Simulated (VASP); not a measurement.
# Pb (Fm-3m) in VASP: notebook, part 2 of 2

VASP 6.6.1. Earlier steps stand in the parts before.

## (3) Single point, BHLYP

This run uses another cell than the first one, of 31.54 Å³/atom.

Contents of POSCAR:

```
Pb
1.0
    0.0000000000      2.5075897876      2.5075897876
    2.5075897876      0.0000000000      2.5075897876
    2.5075897876      2.5075897876      0.0000000000
Pb
1
Direct
    0.0000000000      0.0000000000      0.0000000000
```

Contents of INCAR.step1:

```
  PREC = Accurate
  ENCUT = 520
  EDIFF = 1E-5
  ISMEAR = -1
  SIGMA = 0.05
  LREAL = False
  LASPH = True
  NELM = 100
  ALGO = Normal
  ISIF = 2
  LWAVE = True
  LCHARG = False
  GGA = PE
  NBANDS = 13
```

Contents of INCAR.step2:

```
  PREC = Accurate
  ENCUT = 520
  EDIFF = 1E-6
  ISMEAR = -1
  SIGMA = 0.05
  LREAL = False
  LASPH = True
  NELM = 100
  ALGO = Normal
  ISIF = 2
  LWAVE = False
  LCHARG = False
  GGA = B5
  LHFCALC = True
  AEXX = 0.5
  ALDAX = 0.5
  AGGAX = 0.5
  AGGAC = 1.0
  ALDAC = 0.0
  PRECFOCK = Normal
  ISTART = 1
  NBANDS = 13
```

Contents of KPOINTS:

```
Automatic mesh
0
Gamma
  5 5 5
```

Potentials or basis: VASP PAW PBE potentials, release 64 (Pb_d).

Command:

```bash
> cat potpaw_PBE.64/Pb_d/POTCAR > POTCAR
> cp INCAR.step1 INCAR
> mpirun -np 1 vasp_std > vasp.out
> cp INCAR.step2 INCAR
> mpirun -np 1 vasp_std > vasp.out
```

OUTCAR:

```text
PREC = Accurate
   ENCUT = 520
   EDIFF = 1E-6
   ISMEAR = -1
   LREAL = False
   LASPH = True
   NELM = 100
   ISIF = 2
   GGA = B5
   LHFCALC = True
   AEXX = 0.5
   PRECFOCK = Normal
   ISTART = 1

 ion  position               nearest neighbor table
   1  0.000  0.000  0.000-

  LATTYP: Found a face centered cubic cell.
 ALAT       =     5.0151795752

[... 331 lines left out ...]
      8       6.6635      1.25000
      9       9.8143      0.00000
     10      19.0421      0.00000
     11      20.1783      0.00000
     12      21.6741      0.00000
     13      25.7246      0.00000

------------------------ aborting loop because EDIFF is reached ----------------------------------------

  FORCE on cell =-STRESS in cart. coord.  units (eV):
  Direction    XX          YY          ZZ          XY          YZ          ZX
  --------------------------------------------------------------------------------------
  -------------------------------------------------------------------------------------
  Total        0.0557136      0.0557136      0.0557136      0.0000000      0.0000000      0.0000000
  in kB        2.8305580      2.8305580      2.8305580      0.0000000      0.0000000      0.0000000
  external PRESSURE =       2.8305580 kB  Pullay stress =       0.0000000 kB

 VOLUME and BASIS-vectors are now :
 -----------------------------------------------------------------------------
  energy-cutoff  :      520.00
  volume of cell :       31.54
      direct lattice vectors                 reciprocal lattice vectors
     0.000000000  2.507589788  2.507589788    -0.199394655  0.199394655  0.199394655
     2.507589788  0.000000000  2.507589788     0.199394655 -0.199394655  0.199394655
     2.507589788  2.507589788  0.000000000     0.199394655  0.199394655 -0.199394655

 POSITION                                       TOTAL-FORCE (eV/Angst)
 -----------------------------------------------------------------------------------
      0.00000      0.00000      0.00000         0.000000      0.000000      0.000000
 -----------------------------------------------------------------------------------
    total drift:                               -0.000000      0.000000      0.000000

  FREE ENERGIE OF THE ION-ELECTRON SYSTEM (eV)
  ---------------------------------------------------
  free  energy   TOTEN  =        -4.8221702511 eV

  energy  without entropy=       -4.8094681893  energy(sigma->0) =       -4.81581922
```

OSZICAR.step1:

```text
N       E                     dE             d eps       ncg     rms          rms(c)
DAV:   1     0.102015509808E+03    0.10202E+03   -0.70426E+03   260   0.124E+03
DAV:   2     0.146659915691E+01   -0.10055E+03   -0.97239E+02   285   0.305E+02
DAV:   3    -0.343027542171E+01   -0.48969E+01   -0.48848E+01   318   0.729E+01
DAV:   4    -0.353654352668E+01   -0.10627E+00   -0.10625E+00   315   0.114E+01
DAV:   5    -0.354189913899E+01   -0.53556E-02   -0.53554E-02   383   0.243E+00    0.509E-01
DAV:   6    -0.353282523601E+01    0.90739E-02   -0.13612E-02   330   0.202E+00    0.262E-01
DAV:   7    -0.353085275436E+01    0.19725E-02   -0.61025E-03   325   0.125E+00    0.958E-02
DAV:   8    -0.353084090050E+01    0.11854E-04   -0.45445E-04   348   0.338E-01    0.104E-02
DAV:   9    -0.353083967537E+01    0.12251E-05   -0.99200E-06   195   0.574E-02
   1 F= -.35308397E+01 E0= -.35243782E+01  d E =-.129230E-01
```

Run time: 4.1 min. Hardware: 1 thread of Oxide Virtual Turin-like, shared host; peak memory 0.14 GiB.

What came out:

| Property | Result |
| --- | --- |
| Free energy | -4.8222 eV |
| Pressure | 0.3 GPa |
| Band gap on the k mesh | zero (bands 7 and 8 overlap by 10.50 eV) |

Caveat: the k points lie up to 0.43 Å⁻¹ apart, too coarse for converged energies and pressures of a metal; the PAW data sets were made with another functional, which shifts forces and pressure a little; spin-orbit coupling is left out, which moves the levels of the heavy elements.

## (4) Single point, BHLYP

Contents of POSCAR:

```
Pb
1.0
    0.0000000000      2.5235621278      2.5235621278
    2.5235621278      0.0000000000      2.5235621278
    2.5235621278      2.5235621278      0.0000000000
Pb
1
Direct
    0.0000000000      0.0000000000      0.0000000000
```

Contents of INCAR.step1:

```
PREC = Accurate
ENCUT = 520
EDIFF = 1E-5
ISMEAR = -1
SIGMA = 0.05
LREAL = False
LASPH = True
NELM = 80
ALGO = Normal
ISIF = 2
LWAVE = True
LCHARG = False
NBANDS = 13
GGA = PE
```

Contents of INCAR.step2:

```
PREC = Accurate
ENCUT = 520
EDIFF = 1E-6
ISMEAR = -1
SIGMA = 0.05
LREAL = False
LASPH = True
NELM = 80
ALGO = Normal
ISIF = 2
LWAVE = False
LCHARG = False
GGA = B5
LHFCALC = True
AEXX = 0.5
ALDAX = 0.5
AGGAX = 0.5
AGGAC = 1.0
ALDAC = 0.0
PRECFOCK = Normal
NBANDS = 13
ISTART = 1
```

KPOINTS is that of step 3.

Potentials or basis: VASP PAW PBE potentials, release 64 (Pb_d).

Command:

```bash
> cat potpaw_PBE.64/Pb_d/POTCAR > POTCAR
> cp INCAR.step1 INCAR
> mpirun -np 1 vasp_std > vasp.out
> cp INCAR.step2 INCAR
> mpirun -np 1 vasp_std > vasp.out
```

OUTCAR:

```text
PREC = Accurate
   ENCUT = 520
   EDIFF = 1E-6
   ISMEAR = -1
   LREAL = False
   LASPH = True
   NELM = 80
   ISIF = 2
   GGA = B5
   LHFCALC = True
   AEXX = 0.5
   PRECFOCK = Normal
   ISTART = 1

 ion  position               nearest neighbor table
   1  0.000  0.000  0.000-

  LATTYP: Found a face centered cubic cell.
 ALAT       =     5.0471242556

  Lattice vectors:

 A1 = (   0.0000000000,   2.5235621278,   2.5235621278)
 A2 = (   2.5235621278,   0.0000000000,   2.5235621278)
 A3 = (   2.5235621278,   2.5235621278,   0.0000000000)

Analysis of symmetry for initial positions (statically):
=====================================================================
 Subroutine PRICEL returns:
 Original cell was already a primitive cell.

 Routine SETGRP: Setting up the symmetry group for a
 face centered cubic supercell.

 Subroutine GETGRP returns: Found 48 space group operations
 (whereof 48 operations were pure point group operations)
 out of a pool of 48 trial point group operations.
[... 158 lines left out ...]
 Fermi energy:         6.5057562363

 k-point     1 :       0.0000    0.0000    0.0000
  band No.  band energies     occupation
      1     -14.7683      2.00000
      2     -14.7683      2.00000
      3     -14.7683      2.00000
      4     -14.6343      2.00000
      5     -14.6343      2.00000
      6      -7.8898      2.00000
      7      16.0709      0.00000
      8      16.0709      0.00000
      9      16.0709      0.00000
     10      19.1346      0.00000
     11      20.2666      0.00000
     12      21.3873      0.00000
     13      21.3873      0.00000
[... 130 lines left out ...]
  band No.  band energies     occupation
      1     -14.7741      2.00000
      2     -14.7600      2.00000
      3     -14.6587      2.00000
      4     -14.5709      2.00000
      5     -14.5140      2.00000
      6      -2.6386      2.00000
      7       4.1751      2.00000
      8       6.4802      1.25000
      9       9.5941      0.00000
     10      18.7031      0.00000
     11      19.8583      0.00000
     12      21.3151      0.00000
     13      25.3401      0.00000

------------------------ aborting loop because EDIFF is reached ----------------------------------------

  FORCE on cell =-STRESS in cart. coord.  units (eV):
  Direction    XX          YY          ZZ          XY          YZ          ZX
  --------------------------------------------------------------------------------------
  -------------------------------------------------------------------------------------
  Total       -0.1142096     -0.1142096     -0.1142096      0.0000000     -0.0000000      0.0000000
  in kB       -5.6930018     -5.6930018     -5.6930018      0.0000000     -0.0000000      0.0000000
  external PRESSURE =      -5.6930018 kB  Pullay stress =       0.0000000 kB

 VOLUME and BASIS-vectors are now :
 -----------------------------------------------------------------------------
  energy-cutoff  :      520.00
  volume of cell :       32.14
      direct lattice vectors                 reciprocal lattice vectors
     0.000000000  2.523562128  2.523562128    -0.198132629  0.198132629  0.198132629
     2.523562128  0.000000000  2.523562128     0.198132629 -0.198132629  0.198132629
     2.523562128  2.523562128  0.000000000     0.198132629  0.198132629 -0.198132629

 POSITION                                       TOTAL-FORCE (eV/Angst)
 -----------------------------------------------------------------------------------
      0.00000      0.00000      0.00000        -0.000000      0.000000     -0.000000
 -----------------------------------------------------------------------------------
    total drift:                                0.000000     -0.000000     -0.000000

  FREE ENERGIE OF THE ION-ELECTRON SYSTEM (eV)
  ---------------------------------------------------
  free  energy   TOTEN  =        -4.8222336815 eV

  energy  without entropy=       -4.8095316077  energy(sigma->0) =       -4.81588264
```

OUTCAR.step1:

```text
PREC = Accurate
   ENCUT = 520
   EDIFF = 1E-5
   ISMEAR = -1
   LREAL = False
[... 358 lines left out ...]

 POSITION                                       TOTAL-FORCE (eV/Angst)
 -----------------------------------------------------------------------------------
      0.00000      0.00000      0.00000        -0.000000     -0.000000     -0.000000
 -----------------------------------------------------------------------------------
    total drift:                               -0.000000     -0.000000     -0.000000

  FREE ENERGIE OF THE ION-ELECTRON SYSTEM (eV)
  ---------------------------------------------------
  free  energy   TOTEN  =        -3.5296819196 eV

  energy  without entropy=       -3.5166953730  energy(sigma->0) =       -3.52318865
```

OSZICAR.step1:

```text
N       E                     dE             d eps       ncg     rms          rms(c)
DAV:   1     0.109116550936E+03    0.10912E+03   -0.68623E+03   260   0.121E+03
DAV:   2     0.178330507068E+01   -0.10733E+03   -0.10423E+03   275   0.307E+02
DAV:   3    -0.342190848980E+01   -0.52052E+01   -0.51927E+01   328   0.735E+01
DAV:   4    -0.353605509651E+01   -0.11415E+00   -0.11412E+00   338   0.122E+01
DAV:   5    -0.354018674175E+01   -0.41316E-02   -0.41315E-02   337   0.201E+00    0.495E-01
DAV:   6    -0.353151047013E+01    0.86763E-02   -0.13115E-02   361   0.194E+00    0.258E-01
DAV:   7    -0.352967580392E+01    0.18347E-02   -0.60275E-03   335   0.124E+00    0.963E-02
DAV:   8    -0.352968354977E+01   -0.77458E-05   -0.47028E-04   356   0.350E-01    0.111E-02
DAV:   9    -0.352968191961E+01    0.16302E-05   -0.12513E-05   225   0.673E-02
   1 F= -.35296819E+01 E0= -.35231886E+01  d E =-.129865E-01
```

Run time: 7.6 min. Hardware: 1 thread of Oxide Virtual Turin-like, shared host; peak memory 0.14 GiB.

Results:

- Free energy: -4.8222 eV
- Pressure: -0.6 GPa
- Band gap on the k mesh: zero (bands 7 and 8 overlap by 10.30 eV)

Caveat: the k points lie up to 0.43 Å⁻¹ apart, too coarse for converged energies and pressures of a metal; the PAW data sets were made with another functional, which shifts forces and pressure a little; spin-orbit coupling is left out, which moves the levels of the heavy elements.

## (5) The runs side by side

```csv
level,cell,gap on the mesh (eV),pressure (GPa)
r2SCAN50,"a = 3.569 Å, angles 60.0°, 1 atom",none,-3.7
BHLYP,"a = 3.546 Å, angles 60.0°, 1 atom",none,0.3
BHLYP,"a = 3.569 Å, angles 60.0°, 1 atom",none,-0.6
```

Alike in all rows: task single point; potentials or basis VASP PAW PBE potentials, release 64 (Pb_d); no spin polarisation; k mesh 5 × 5 × 5; cutoff (eV) 520; smearing fermi-dirac 0.05 eV.

Caveats: all runs use coarse meshes; the PAW data sets were made with another functional, which shifts forces and pressure a little; spin-orbit coupling is left out, which moves the levels of the heavy elements.

Absolute energies hang on the potentials; compare differences alone.
